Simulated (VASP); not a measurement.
Write the native input for VASP 6.6.1 that does the following.

| Quantity | Value |
| --- | --- |
| Task | single point |
| Functional | PBE |
| Potentials or basis | VASP PAW PBE potentials, release 64 (B, Ru_pv) |
| Cutoff | 500 eV |
| k mesh | 6 × 6 × 3 |
| Occupations | gaussian, width 0.2 eV |
| Spin | no spin polarisation |
| Dipole correction | no |
| Further INCAR settings | ALGO = Normal; EDIFF = 1e-06; NBANDS = 32 |

The structure of B2Ru3 lies in POSCAR:

```
B2Ru3
1.0
    4.0704511910     -0.0000000036      0.0000000000
   -2.0352255924      3.5251141381      0.0000000000
    0.0000000000      0.0000000000      4.1803174840
B Ru
2 3
Direct
    0.3333333333      0.6666666667      0.5000000000
    0.6666666667      0.3333333333      0.5000000000
    0.3333333333      0.6666666667      0.0000000000
    0.6666666667      0.3333333333      0.0000000000
    0.0000000000      0.0000000000      0.5000000000
```

The cell was generated, and may not be a known phase.

These files were run (other wordings do the same):

INCAR

```
PREC = Accurate
ENCUT = 500
EDIFF = 1E-6
ISMEAR = 0
SIGMA = 0.2
LREAL = False
LASPH = True
NELM = 120
ALGO = Normal
ISIF = 2
LWAVE = False
LCHARG = False
GGA = PE
NBANDS = 32
GGA_COMPAT = False
```

KPOINTS

```
regular mesh
0
Gamma
  6 6 3
```

Potentials or basis: VASP PAW PBE potentials, release 64 (B, Ru_pv).

The run is started by

```sh
$ cat potpaw_PBE.64/B/POTCAR potpaw_PBE.64/Ru_pv/POTCAR > POTCAR
$ mpirun -np 1 vasp_std > vasp.out
```

Results of the run:

The pressure is -0.1 GPa. The band gap on the k mesh is zero (bands 24 and 25 overlap by 0.47 eV).

Caveat: the k points lie up to 0.50 Å⁻¹ apart.

It took 55 s on 1 thread of Intel Xeon 8259CL, with other jobs on the host, peak memory 0.18 GiB.
